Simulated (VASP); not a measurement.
Here is a VASP 6.6.1 calculation.

POSCAR

```
CaF2
1.0
    0.0000000000      2.7310000000      2.7310000000
    2.7310000000      0.0000000000      2.7310000000
    2.7310000000      2.7310000000      0.0000000000
Ca F
1 2
Direct
    0.0000000000      0.0000000000      0.0000000000
    0.7500000000      0.7500000000      0.7500000000
    0.2500000000      0.2500000000      0.2500000000
```

File INCAR.step1:

```
  PREC = Accurate
  ENCUT = 580
  EDIFF = 1E-5
  ISMEAR = -1
  SIGMA = 0.05
  LREAL = F
  LASPH = T
  NELM = 120
  ALGO = Normal
  ISIF = 2
  LWAVE = T
  LCHARG = F
  NBANDS = 19
  GGA = PE
  GGA_COMPAT = F
```

INCAR.step2

```
  PREC = Accurate
  ENCUT = 580
  EDIFF = 1E-6
  ISMEAR = -1
  SIGMA = 0.05
  LREAL = F
  LASPH = T
  NELM = 120
  ALGO = Normal
  ISIF = 2
  LWAVE = F
  LCHARG = F
  METAGGA = R2SCAN
  LHFCALC = T
  AEXX = 0.1
  LMIXTAU = T
  PRECFOCK = Normal
  NBANDS = 19
  ISTART = 1
  GGA_COMPAT = F
```

KPOINTS

```
regular mesh
0
Gamma
  4 4 4
```

Potentials or basis: VASP PAW PBE potentials, release 64 (Ca_sv, F).

Command:

```console
$ cat potpaw_PBE.64/Ca_sv/POTCAR potpaw_PBE.64/F/POTCAR > POTCAR
$ cp INCAR.step1 INCAR
$ mpirun -np 1 vasp_std > vasp.out
$ cp INCAR.step2 INCAR
$ mpirun -np 1 vasp_std > vasp.out
```

Estimate the pressure.

-1.0 GPa.

Predict the band gap on the k mesh.

8.97 eV (least direct gap 9.23 eV).

Caveat: the k points lie up to 0.50 Å⁻¹ apart; the PAW data sets were made with another functional, which shifts forces and pressure a little. A k mesh can miss the band edges.

The r2SCANh single point behind this (3 atoms in its input) took 13 min of wall time on one MPI rank of virtual AMD Turin. The host was shared, so the time is rough.
